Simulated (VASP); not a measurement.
# Si12N16O (a cell with a defect) (O interstitial hop between voids) in VASP: further runs

The runs below take Si12N16O (a cell with a defect) (O interstitial hop between voids) through single point, with PBE.

Everything below comes from runs of VASP 6.6.1. Logs are shortened: lines on timing, memory, paths and dates and some standing lists are left out, and cuts for length are marked.

## 1. The cell of the first run

The cell holds a defect, 29 atoms: a = 7.663 Å, b = 7.663 Å, c = 5.852 Å, α = 90.00°, β = 90.00°, γ = 120.00°.

## 2. Single point, PBE

INCAR

```
SYSTEM = Si12N16O
PREC = Accurate
ENCUT = 520
EDIFF = 1E-6
ISMEAR = -1
SIGMA = 0.01
LREAL = .False.
LASPH = .True.
NELM = 120
ALGO = Normal
ISIF = 2
LWAVE = .False.
LCHARG = .False.
GGA = PE
NBANDS = 87
NELECT = 136.0
GGA_COMPAT = .False.
```

KPOINTS

```
Automatic mesh
0
Gamma
  1 1 1
  0 0 0
```

POSCAR

```
Si12N16O
1.0
    7.6633883300      0.0000000000      0.0000000000
   -3.8316941700      6.6366889800      0.0000000000
    0.0000000000      0.0000000000      5.8522780000
Si N O
12 16 1
Direct
    0.2388763802      0.8230227477      0.3707453747
    0.4003179443      0.2284707035      0.1252109008
    0.8187333498      0.5905352822      0.1242384589
    0.1680728489      0.3962386979      0.3778964362
    0.5975841506      0.7738797186      0.3757876847
    0.7635105259      0.1764122145      0.1259834205
    0.1990933011      0.8527487151      0.8720992065
    0.3881283027      0.2174432167      0.6336594058
    0.8183174101      0.5904242329      0.6275060754
    0.1793373339      0.4250419160      0.8804603951
    0.5839929080      0.7706344256      0.8759243836
    0.7690226599      0.1780565586      0.6289439770
    0.3332563216      0.6554783587      0.3723180956
    0.6569457619      0.3326328847      0.1358182233
    0.9660344088      0.6759959693      0.3748379691
    0.3308490782      0.9723576047      0.1328856900
    0.6733195436      0.7111763131      0.1252283299
    0.3070626365      0.2736920482      0.3769875594
    0.0283189048      0.3324873302      0.1277576014
    0.7136906003      0.0373696885      0.3773226426
    0.3260930522      0.6815143837      0.8778039936
    0.6577320809      0.3304158153      0.6178508608
    0.9506763646      0.6190042975      0.8763667755
    0.3264755744      0.9638880200      0.6107727623
    0.6704517443      0.7091610009      0.6261122592
    0.3689829847      0.3505639645      0.8792265166
    0.0343598209      0.3305615205      0.6298523413
    0.7013281943      0.0380769689      0.8764431560
    0.0945999365     -0.0125176877     -0.1381607299
```

Potentials or basis: VASP PAW PBE potentials, release 64 (Si, N, O).

The run is started by

```sh
> cat potpaw_PBE.64/Si/POTCAR potpaw_PBE.64/N/POTCAR potpaw_PBE.64/O/POTCAR > POTCAR
> mpirun -np 1 vasp_gam > vasp.out
```

OUTCAR:

```text
SYSTEM = Si12N16O
   PREC = Accurate
   ENCUT = 520
   EDIFF = 1E-6
   ISMEAR = -1
   LREAL = .False.
   LASPH = .True.
   NELM = 120
   ISIF = 2
   GGA = PE
   NELECT = 136.0

 ion  position               nearest neighbor table
   1  0.239  0.823  0.371-  24 1.69  16 1.71  13 1.76  15 1.81   7 2.95   5 2.96   7 2.97   4 3.04
                             8 3.06   2 3.07   3 3.14
   2  0.400  0.228  0.125-  14 1.71  18 1.75  16 1.76  26 1.80   8 2.88   7 2.90   8 2.98   6 3.00
                             3 3.01   4 3.05   1 3.07  10 3.12
   3  0.819  0.591  0.124-  23 1.72  14 1.73  15 1.76  17 1.77   9 2.91   9 2.95   7 2.98   6 2.98
                             2 3.01   5 3.07  11 3.12   1 3.14
   4  0.168  0.396  0.378-  27 1.72  19 1.73  18 1.74  13 1.74  10 2.92  10 2.95  12 3.03   1 3.04
                             8 3.05   2 3.05   6 3.07   5 3.11
   5  0.598  0.774  0.376-  25 1.73  17 1.73  20 1.75  13 1.76  11 2.93  11 2.93   1 2.96   6 3.06
                             9 3.06   3 3.07  12 3.07   4 3.11
   6  0.764  0.176  0.126-  28 1.73  20 1.74  14 1.76  19 1.77  12 2.91  12 2.94   3 2.98   2 3.00
                             5 3.06   4 3.07  11 3.07  10 3.13
   7  0.199  0.853  0.872-  29 1.59  24 1.78  16 1.81  23 1.85  21 1.99   8 2.79   2 2.90   1 2.95
                             9 2.96   1 2.97   3 2.98
   8  0.388  0.217  0.634-  18 1.76  24 1.76  22 1.80  26 1.81  29 2.45   7 2.79   2 2.88   2 2.98
                             4 3.05   1 3.06  12 3.08   9 3.10  10 3.12
   9  0.818  0.590  0.628-  23 1.73  22 1.74  25 1.77  15 1.78   3 2.91   3 2.95   7 2.96  12 2.99
                             5 3.06   8 3.10  11 3.12
  10  0.179  0.425  0.880-  21 1.71  27 1.76  19 1.77  26 1.81  11 2.90   4 2.92   4 2.95  12 3.11
                             8 3.12   2 3.12   6 3.13
  11  0.584  0.771  0.876-  21 1.74  25 1.76  17 1.77  28 1.78  10 2.90   5 2.93   5 2.93  12 3.07
                             6 3.07   9 3.12   3 3.12
  12  0.769  0.178  0.629-  28 1.72  20 1.75  22 1.76  27 1.77   6 2.91   6 2.94   9 2.99   4 3.03
                            11 3.07   5 3.07   8 3.08  10 3.11
  13  0.333  0.655  0.372-   4 1.74   5 1.76   1 1.76
  14  0.657  0.333  0.136-   2 1.71   3 1.73   6 1.76
  15  0.966  0.676  0.375-   3 1.76   9 1.78   1 1.81
  16  0.331  0.972  0.133-   1 1.71   2 1.76   7 1.81
  17  0.673  0.711  0.125-   5 1.73  11 1.77   3 1.77
  18  0.307  0.274  0.377-   4 1.74   2 1.75   8 1.76
[... 8 lines left out ...]
  27  0.034  0.331  0.630-   4 1.72  10 1.76  12 1.77
  28  0.701  0.038  0.876-  12 1.72   6 1.73  11 1.78
  29  0.095  0.987  0.862-   7 1.59   8 2.45

  LATTYP: Found a hexagonal cell.
 ALAT       =     7.6633883300
 C/A-ratio  =     0.7636671597

  Lattice vectors:

 A1 = (   7.6633883300,   0.0000000000,   0.0000000000)
 A2 = (  -3.8316941700,   6.6366889800,   0.0000000000)
 A3 = (   0.0000000000,   0.0000000000,   5.8522780000)

Analysis of symmetry for initial positions (statically):
=====================================================================
 Subroutine PRICEL returns:
 Original cell was already a primitive cell.

 Routine SETGRP: Setting up the symmetry group for a
[... 161 lines left out ...]
   NELECT =     136.0000    total number of electrons
   NUPDOWN=      -1.0000    fix difference up-down
   EMIN   =  10.00;   EMAX   =-10.00  energy-range for DOS
   EFERMI =   0.00;   METHOD = LEGACY
   ISMEAR =    -1;   SIGMA  =   0.01  broadening in eV -4-tet -1-fermi 0-gaus
   EFERMI_NEDOS =   21; number of points for ismear=-14 and -15
   IALGO  =     38    algorithm
   IMIX   =      4    mixing-type and parameters
     AMIX     =   0.40;   BMIX     =  1.00
     AMIX_MAG =   1.60;   BMIX_MAG =  1.00
  volume/ion in A,a.u.               =      10.26        69.26
  Fermi-wavevector in a.u.,A,eV,Ry     =   1.260923  2.382800 21.632283  1.589928
  Thomas-Fermi vector in A             =   2.394409
   LORBIT       =      0    0 simple, 1 ext, 2 COOP (PROOUT), +10 PAW based schemes
   GGA     = PE    functional components
[... 5 lines left out ...]
 non-spin polarized calculation
  energy-cutoff  :      520.00
  volume of cell :      297.64
 maximum number of plane-waves:      3980
 NGX is ok and might be reduce to    60
   NGX = 29   NGY = 29   NGZ = 21

 number of electron     135.9999998 magnetization

 Free energy of the ion-electron system (eV)
  ---------------------------------------------------
  ext. energy  EPLUGINS =         0.00000000
  ---------------------------------------------------
  free energy    TOTEN  =      -211.93316471 eV

  energy without entropy =     -211.93316471  energy(sigma->0) =     -211.93316471

 E-fermi :   7.7396     XC(G=0): -11.0071

 val. band max:        7.4233898449   @ k =   0.0000   0.0000   0.0000
 cond. band min:      10.7676950193   @ k =   0.0000   0.0000   0.0000
 fundamental gap:      3.3443051745
 Fermi energy:         7.7395552930

 k-point     1 :       0.0000    0.0000    0.0000
  band No.  band energies     occupation
      1     -11.5185      2.00000
      2     -10.4011      2.00000
      3      -9.9600      2.00000
      4      -9.4905      2.00000
      5      -9.3714      2.00000
      6      -9.2338      2.00000
[... 72 lines left out ...]
     79      12.9896      0.00000
     80      13.3080      0.00000
 [bands above 80 left out]

------------------------ aborting loop because EDIFF is reached ----------------------------------------

  FORCE on cell =-STRESS in cart. coord.  units (eV):
  Direction    XX          YY          ZZ          XY          YZ          ZX
  --------------------------------------------------------------------------------------
  -------------------------------------------------------------------------------------
  Total       10.5033298     19.1267249     42.0476331     -0.4295835      0.9390354      0.2739063
  in kB       56.5379867    102.9565419    226.3366531     -2.3123891      5.0546989      1.4743999
  external PRESSURE =     128.6103939 kB  Pullay stress =       0.0000000 kB

 VOLUME and BASIS-vectors are now :
 -----------------------------------------------------------------------------
  energy-cutoff  :      520.00
  volume of cell :      297.64
      direct lattice vectors                 reciprocal lattice vectors
     7.663388330  0.000000000  0.000000000     0.130490582  0.075338772  0.000000000
    -3.831694170  6.636688980  0.000000000     0.000000000  0.150677545  0.000000000
     0.000000000  0.000000000  5.852278000     0.000000000  0.000000000  0.170873632

 POSITION                                       TOTAL-FORCE (eV/Angst)
 -----------------------------------------------------------------------------------
     -1.32297      5.46215      2.16970         0.031904      0.006630      0.016557
      2.19236      1.51629      0.73277        -0.707148     -0.510329     -0.111204
      4.01152      3.91920      0.72708         0.026146      0.350337     -0.058541
     -0.23026      2.62971      2.21155         0.148445      0.213364     -0.180937
      1.61425      5.13600      2.19921         0.062133      0.037860     -0.006693
      5.17512      1.17079      0.73729         0.189917      0.015497      0.083485
[... 21 lines left out ...]
      5.22865      0.25270      5.12919         0.018722      0.010241      0.108976
     -3.05877      6.55361      5.04372        -2.006596      1.377700     -0.271700
 -----------------------------------------------------------------------------------
    total drift:                                0.000174     -0.000360      0.000183

  FREE ENERGIE OF THE ION-ELECTRON SYSTEM (eV)
  ---------------------------------------------------
  free  energy   TOTEN  =      -211.9331647099 eV

  energy  without entropy=     -211.9331647099  energy(sigma->0) =     -211.93316471
```

stdout:

```text
POSCAR found type information on POSCAR SiN O
 POSCAR found :  3 types and      29 ions
 scaLAPACK will be used
 -----------------------------------------------------------------------------
|                                                                             |
|                                                                             |
|     You have a (more or less) 'large supercell' and for larger cells it     |
|     might be more efficient to use real-space projection operators.         |
|     Therefore, try LREAL= Auto in the INCAR file.                           |
|     Mind: For very accurate calculation, you might also keep the            |
|     reciprocal projection scheme (i.e. LREAL=.FALSE.).                      |
|                                                                             |
 -----------------------------------------------------------------------------

 LDA part: xc-table for (Slater+PW92), standard interpolation
 POSCAR, INCAR and KPOINTS ok, starting setup
 FFT: planning ... GRIDC
 FFT: planning ... GRID_SOFT
 FFT: planning ... GRID
 WAVECAR not read
 entering main loop
 the old and the new charge density differ
 old charge density:   134.00000 new  136.00000
    0.424E+01
```

Wall time 48 s (1 thread of Intel Xeon 6975P-C, shared host); peak memory 0.4 GiB.

Results:

```
Free energy   : -211.9332 eV
Largest force : 2.449 eV/Å
```

Forces on the atoms (eV/Å):
```
Si   0.032  0.007  0.017
Si  -0.707 -0.510 -0.111
Si   0.026  0.350 -0.059
Si   0.148  0.213 -0.181
Si   0.062  0.038 -0.007
Si   0.190  0.015  0.083
Si   1.649 -1.151  0.083
Si   0.051 -0.088 -0.034
Si  -0.025  0.114  0.038
Si   0.099 -0.277 -0.099
Si  -0.143 -0.075  0.006
Si  -0.219  0.003 -0.175
N   -0.192  0.070  0.014
N    0.882  0.148  0.158
N    0.121  0.021  0.032
N   -0.268 -0.352  0.073
N    0.004 -0.017  0.027
N   -0.021  0.108  0.210
N    0.113 -0.008 -0.004
N   -0.063  0.029 -0.036
N    0.024  0.118 -0.053
N   -0.008 -0.137 -0.031
N    0.045  0.166  0.006
N    0.326  0.117 -0.022
N    0.050 -0.048  0.026
N    0.134 -0.224  0.162
N   -0.322 -0.019  0.039
N    0.019  0.010  0.109
O   -2.007  1.378 -0.272
```

Caveat: the k points lie up to 1.07 Å⁻¹ apart; the cell carries a net charge on a neutralising background, which shifts energy and pressure; the cell is charged against a uniform background, so pressure and absolute levels hang on convention.

## 3. Single point, PBE

INCAR

```
  PREC = Accurate
  ENCUT = 520
  EDIFF = 1E-6
  ISMEAR = -1
  SIGMA = 0.01
  LREAL = False
  LASPH = True
  NELM = 120
  ALGO = Normal
  ISIF = 2
  LWAVE = False
  LCHARG = False
  GGA = PE
  NBANDS = 87
  GGA_COMPAT = False
```

KPOINTS

```
regular mesh
0
Gamma
  1 1 1
```

POSCAR

```
Si12N16O
1.0
    7.6633883341      0.0000000029      0.0000000000
   -3.8316941696      6.6366889750      0.0000000000
    0.0000000000      0.0000000000      5.8522780000
Si N O
12 16 1
Direct
    0.2309917272      0.8247330317      0.3801250963
    0.4059846699      0.2276433767      0.1300996431
    0.8250018878      0.5927803569      0.1319805569
    0.1842180543      0.4093556210      0.3801028288
    0.5942302968      0.7655453603      0.3801310289
    0.7833649095      0.1871146280      0.1397580003
    0.2319212267      0.8214646319      0.8801414385
    0.4059365887      0.2276053773      0.6301428508
    0.8250437922      0.5928673062      0.6282911436
    0.1868443527      0.4124867030      0.8801160933
    0.6111384812      0.7659850298      0.8802018147
    0.7833503917      0.1871530037      0.6202886609
    0.3363784748      0.6703532820      0.3801660296
    0.6684737158      0.3308914987      0.1328899801
    0.9683708477      0.6717718584      0.3801231399
    0.2995743957      0.9650313701      0.1287609943
    0.6539978492      0.6800831912      0.1372294363
    0.3253257811      0.2874172129      0.3801266202
    0.0431908596      0.3413199960      0.1300203006
    0.7175339653      0.0343205820      0.3800254922
    0.3463295798      0.6736117022      0.8801267606
    0.6684618843      0.3309436812      0.6273410297
    0.9664885746      0.6657719915      0.8801455333
    0.2995686575      0.9650135485      0.6314997657
    0.6542950385      0.6804757113      0.6231037086
    0.3368616118      0.2985795036      0.8801150131
    0.0431748312      0.3411737021      0.6301869236
    0.7203817296      0.0501311641      0.8800176204
   -0.1310738877     -0.0236858214     -0.1193763939
```

Potentials or basis: VASP PAW PBE potentials, release 64 (Si, N, O).

The run is started by

```sh
> cat potpaw_PBE.64/Si/POTCAR potpaw_PBE.64/N/POTCAR potpaw_PBE.64/O/POTCAR > POTCAR
> mpirun -np 1 vasp_gam > vasp.out
```

Wall time 58 s (1 thread of Intel Xeon 6975P-C, shared host); peak memory 0.4 GiB.

It converged, with:

| Property | Result |
| --- | --- |
| Free energy | -228.2853 eV |
| Pressure | 2.7 GPa |
| Largest force | 0.208 eV/Å |
| Band gap on the k mesh | 3.70 eV |

Forces in eV/Å, atoms in the order of the input:
```
Si  -0.005  0.000  0.000
Si  -0.008 -0.002 -0.001
Si   0.002  0.004  0.005
Si  -0.002 -0.006  0.000
Si   0.003  0.004  0.000
Si   0.001 -0.007 -0.013
Si  -0.008  0.004  0.000
Si  -0.006 -0.002  0.002
Si   0.001  0.003 -0.004
Si   0.001 -0.009  0.000
Si  -0.036 -0.059 -0.001
Si   0.000 -0.008  0.012
N    0.002  0.002  0.000
N   -0.005  0.000  0.001
N    0.001 -0.003  0.000
N   -0.002 -0.002 -0.001
N    0.003  0.015  0.003
N    0.001  0.004 -0.001
N    0.001 -0.001 -0.003
N   -0.004 -0.006  0.000
N    0.000  0.004  0.000
N   -0.005  0.000 -0.001
N    0.004  0.002  0.000
N   -0.002 -0.001  0.001
N    0.004  0.014 -0.001
N   -0.003 -0.002  0.000
N    0.002  0.001  0.003
N   -0.147  0.076  0.002
O    0.207 -0.024 -0.001
```

Stress tensor (GPa, compression positive):
```
-4.47 -1.47  0.00
-1.47 -1.41 -0.01
 0.00 -0.01 13.85
```

Levels at points of the mesh, in eV from the valence-band top:
| k point | band 64 | band 65 | band 66 | band 67 | band 68 | band 69 | band 70 | band 71 |
| --- | --- | --- | --- | --- | --- | --- | --- | --- |
| (0.00, 0.00, 0.00) | -0.59 | -0.48 | -0.27 | 0.00 | 3.70 | 4.09 | 4.37 | 4.58 |

Caveat: the k points lie up to 1.07 Å⁻¹ apart.

## 4. Single point, PBE

INCAR

```
  PREC = Accurate
  ENCUT = 520
  EDIFF = 1E-6
  ISMEAR = -1
  SIGMA = 0.01
  LREAL = F
  LASPH = T
  NELM = 120
  ALGO = Normal
  ISIF = 2
  LWAVE = F
  LCHARG = F
  GGA = PE
  NBANDS = 87
  GGA_COMPAT = F
```

KPOINTS

```
Automatic mesh
0
Gamma
  1 1 1
```

POSCAR

```
Si12N16O
1.0
    7.6633883300      0.0000000000      0.0000000000
   -3.8316941700      6.6366889800      0.0000000000
    0.0000000000      0.0000000000      5.8522780000
Si N O
12 16 1
Direct
    0.2309918134      0.8247330885      0.3801251410
    0.4059845982      0.2276433331      0.1300995954
    0.8250019241      0.5927803777      0.1319805724
    0.1842180666      0.4093556302      0.3801027566
    0.5942302849      0.7655452915      0.3801309507
    0.7833648783      0.1871146898      0.1397580566
    0.2319211827      0.8214645912      0.8801413740
    0.4059366439      0.2276053623      0.6301428264
    0.8250438287      0.5928673186      0.6282910689
    0.1868443642      0.4124867096      0.8801160847
    0.6111384334      0.7659849686      0.8802018633
    0.7833503477      0.1871529619      0.6202887149
    0.3363784417      0.6703532459      0.3801659798
    0.6684737648      0.3308915043      0.1328899618
    0.9683709160      0.6717718750      0.3801230905
    0.2995744104      0.9650313612      0.1287609714
    0.6539979187      0.6800832484      0.1372294686
    0.3253258159      0.2874172657      0.3801266789
    0.0431908215      0.3413200478      0.1300203100
    0.7175339055      0.0343205777      0.3800255217
    0.3463295490      0.6736116478      0.8801266789
    0.6684618592      0.3309436387      0.6273410115
    0.9664886533      0.6657720459      0.8801454750
    0.2995686522      0.9650135812      0.6314997339
    0.6542950454      0.6804757634      0.6231036871
    0.3368615889      0.2985794582      0.8801150595
    0.0431748224      0.3411737399      0.6301869118
    0.7203817794      0.0501311725      0.8800176615
   -0.1310738191     -0.0236857566     -0.1193764206
```

The run is started by

```sh
> cat potpaw_PBE.64/Si/POTCAR potpaw_PBE.64/N/POTCAR potpaw_PBE.64/O/POTCAR > POTCAR
> mpirun -np 1 vasp_gam > vasp.out
```

Run time: 60 s. Hardware: 1 thread of Intel Xeon 6975P-C, shared host; peak memory 0.4 GiB.

The run converged. Its results:

| Property | Result |
| --- | --- |
| Free energy | -228.2853 eV |
| Pressure | 2.7 GPa |
| Largest force | 0.208 eV/Å |
| Band gap on the k mesh | 3.70 eV |

Forces on the atoms (eV/Å):
```
Si  -0.005  0.000  0.000
Si  -0.008 -0.002 -0.001
Si   0.002  0.004  0.005
Si  -0.002 -0.006  0.000
Si   0.003  0.004  0.000
Si   0.001 -0.007 -0.013
Si  -0.008  0.004  0.000
Si  -0.006 -0.002  0.002
Si   0.001  0.003 -0.004
Si   0.001 -0.009  0.000
Si  -0.036 -0.059 -0.001
Si   0.000 -0.008  0.012
N    0.002  0.002  0.000
N   -0.006  0.000  0.001
N    0.001 -0.003  0.000
N   -0.002 -0.002 -0.001
N    0.003  0.015  0.003
N    0.001  0.004 -0.001
N    0.001 -0.001 -0.003
N   -0.004 -0.006  0.000
N    0.000  0.004  0.000
N   -0.005  0.000 -0.001
N    0.004  0.001  0.000
N   -0.002 -0.001  0.001
N    0.004  0.014 -0.001
N   -0.003 -0.002  0.000
N    0.002  0.001  0.003
N   -0.147  0.076  0.002
O    0.207 -0.024 -0.001
```

Stress tensor (GPa, compression positive):
```
-4.47 -1.47  0.00
-1.47 -1.41 -0.01
 0.00 -0.01 13.85
```

Levels at points of the mesh, in eV from the valence-band top:
| k point | band 63 | band 64 | band 65 | band 66 | band 67 | band 68 | band 69 | band 70 | band 71 | band 72 |
| --- | --- | --- | --- | --- | --- | --- | --- | --- | --- | --- |
| (0.00, 0.00, 0.00) | -1.14 | -0.59 | -0.48 | -0.27 | 0.00 | 3.70 | 4.09 | 4.37 | 4.58 | 4.66 |

Caveat: the k points lie up to 1.07 Å⁻¹ apart.
